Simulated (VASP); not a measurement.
Here is a VASP 6.6.1 calculation.

File INCAR:

```
ALGO = Normal ; EDIFF = 1E-6
ENCUT = 520 ; GGA = PS
ISIF = 2 ; ISMEAR = 0
LASPH = True ; LCHARG = True
LELF = True ; LREAL = False
LVHAR = True ; LWAVE = False
NBANDS = 13 ; NELM = 80
PREC = Accurate ; SIGMA = 0.15
```

File KPOINTS:

```
k-points
0
Gamma
  20 20 20
```

File POSCAR:

```
W
1.0
    0.0000000000      1.9691000000      1.9995500000
    1.9691000000      0.0000000000      1.9995500000
    1.9691000000      1.9691000000      0.0000000000
W
1
Direct
    0.0000000000      0.0000000000      0.0000000000
```

Potentials or basis: VASP PAW PBE potentials, release 64 (W_sv).

Command:

```sh
$ cat potpaw_PBE.64/W_sv/POTCAR > POTCAR
$ mpirun -np 1 vasp_std > vasp.out
```

Problem. Estimate the band gap on the k mesh.

Solution. Zero (bands 7 and 8 overlap by 4.07 eV).

Problem. What does it give for the pressure?

Solution. 10.3 GPa.

Stress tensor (GPa, compression positive):
```
 8.59  0.00  0.00
 0.00  8.59  0.00
 0.00  0.00 13.65
```

Caveat: the cell differs from its parent crystal (strain -0.030 along x and y, -0.015 along z); the stress differs along the axes, from 9 to 14 GPa; the PAW data sets were made with another functional, which shifts forces and pressure a little; spin-orbit coupling is left out, which moves the levels of the heavy elements.

Time and hardware: the PBEsol single point behind this needed 79 s on one MPI rank of Intel Xeon Platinum 8259CL (Skylake/Cascade Lake). The host was shared with other jobs, which can slow a run.
